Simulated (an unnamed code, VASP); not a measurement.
TiH5 in VASP and in the unnamed code

INCAR

```
  PREC = Accurate
  ENCUT = 600
  EDIFF = 1E-6
  ISMEAR = 0
  SIGMA = 0.1
  LREAL = False
  LASPH = True
  NELM = 80
  ALGO = Normal
  ISIF = 3
  LWAVE = False
  LCHARG = False
  GGA = PE
  IBRION = 2
  NSW = 100
  EDIFFG = -0.01
```

File KPOINTS:

```
Automatic mesh
0
Gamma
  14 14 14
```

File POSCAR:

```
TiH5
1.0
   -1.8573317124      1.8573317124      2.3284762977
    1.8573317124     -1.8573317124      2.3284762977
    1.8573317124      1.8573317124     -2.3284762977
Ti H
1 5
Direct
    0.5000000000      0.5000000000      0.0000000000
    0.7500000000      0.2500000000      0.5000000000
    0.2500000000      0.7500000000      0.5000000000
    0.5000000000      0.0000000000      0.5000000000
    0.0000000000      0.5000000000      0.5000000000
    0.0000000000      0.0000000000      0.0000000000
```

Input for the unnamed code:

```yaml
crystal:
  lattice:
    - [-1.8573317124, 1.8573317124, 2.3284762977]
    - [1.8573317124, -1.8573317124, 2.3284762977]
    - [1.8573317124, 1.8573317124, -2.3284762977]
  atoms:
    - { symbol: Ti, position: [0.5, 0.5, 0.0] }
    - { symbol: H, position: [0.75, 0.25, 0.5] }
    - { symbol: H, position: [0.25, 0.75, 0.5] }
    - { symbol: H, position: [0.5, 0.0, 0.5] }
    - { symbol: H, position: [0.0, 0.5, 0.5] }
    - { symbol: H, position: [0.0, 0.0, 0.0] }
basis:
  ecutwfc: 420
kpoints:
  mp_grid: { grid: [14, 14, 14] }
hamiltonian:
  xc: pbe
scf:
  occupations: { method: gaussian, width: 0.1 }
output:
  forces: true
  stress: true
  eigenvalues: true
  write_density: true
  write_potential: true
  elf: true
  volumetric_format: npy
relax:
  adjacent_minimum: "off"
  f_tol: 0.01
  max_steps: 80
  cell: { stress_tol: 0.05 }
```

Alike in both runs: task relaxation of cell and atoms; functional PBE; k mesh 14 × 14 × 14; occupations gaussian, width 0.1 eV; no spin polarisation.

|  | VASP | unnamed code |
| --- | --- | --- |
| version | VASP 6.6.1 | unnamed code |
| potentials or method | VASP PAW PBE potentials, release 64 (Ti_sv, H) | scalar-relativistic, plane waves, PAW |
| plane-wave cutoff (eV) | 600 | 420 |
| valence electrons in the cell | 17 | 17 |

```tsv
	VASP	unnamed code	unnamed code less VASP
gap on the k mesh at the Fermi level, each at its own relaxed structure (eV)	none	none	-
relaxed volume (Å³/atom)	5.37	5.37	+0.003
relaxed length of the cell vector where the two differ most in proportion (Å)	3.508	3.509	+0.0012
```

A gap of «none» marks a metal or a gap that the smearing closes.

Time and hardware:

- unnamed code: 32 s of wall time on 1 thread of an Arm Neoverse V1, started by `dft run input.yaml --threads 1 --pin off --max-ram 2560MiB --backend cpu --events-out ev --progress --plain --runs-dir out`.

Each time is that of a single run on a host shared with other jobs, which can slow it. The unnamed code's time covers its whole relaxation, of 5 steps. The unnamed code was a development build. These times show the scale of the cost.
